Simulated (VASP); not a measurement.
Write the native input for VASP 6.6.1 that does the following.

| Property | Result |
| --- | --- |
| Task | single point |
| Functional | PBE |
| Potentials or basis | VASP PAW PBE potentials, release 64 (Al, Cu, H) |
| Cutoff | 520 eV |
| k mesh | 9 × 9 × 1 |
| Occupations | gaussian, width 0.1 eV |
| Spin | no spin polarisation |
| Dipole correction | yes |
| Further INCAR settings | ALGO = Fast; EDIFF = 1e-06; NBANDS = 26 |

The structure of Al4Cu2H lies in POSCAR:

```
Al4Cu2H
1.0
    4.0889418899      0.0000000000      0.0000000000
    2.0442840433      3.5412354524      0.0000000000
    0.0000000000      0.0000000000     20.3610078836
Al Cu H
4 2 1
Direct
    0.6667174561      0.6667174561      0.1964539291
    0.3334044385      0.3334044385      0.2784404877
    0.0000542489      0.0000542489      0.3605162434
    0.6667259434      0.6667259434      0.4351949537
    0.0000609473      0.0000609473      0.2374472084
    0.3333908767      0.3333908767      0.4027831442
    1.2222814990      1.5556148323      0.4720488343
```

One way to write it, as run:

INCAR

```
PREC     = Accurate       # precision mode
ENCUT    = 520            # plane-wave cutoff, eV
EDIFF    = 1E-6           # SCF threshold, eV
ISMEAR   = 0              # smearing method
SIGMA    = 0.1            # smearing width, eV
LREAL    = F              # projectors in reciprocal space
LASPH    = T              # aspherical terms in the spheres
NELM     = 80             # most SCF steps
ALGO     = Fast           # electronic algorithm
ISIF     = 2              # what is computed and relaxed
LWAVE    = F              # write WAVECAR
LCHARG   = F              # write CHGCAR
LDIPOL   = T            
IDIPOL   = 3            
DIPOL    = 0.5 0.5 0.340
GGA      = PE             # functional
NBANDS   = 26             # bands
```

KPOINTS

```
regular mesh
0
Gamma
  9 9 1
```

Potentials or basis: VASP PAW PBE potentials, release 64 (Al, Cu, H).

Command:

```console
$ cat potpaw_PBE.64/Al/POTCAR potpaw_PBE.64/Cu/POTCAR potpaw_PBE.64/H/POTCAR > POTCAR
$ mpirun -np 1 vasp_std > vasp.out
```

It gave:

```yaml
Largest_force: 0.565 eV/Å
Band_gap_on_the_k_mesh: zero (an odd number of electrons rules out a gap without spin polarisation)
```

It took 18 min on 1 thread of Oxide Virtual Turin-like Processor, with other jobs on the host, peak memory 0.51 GiB.
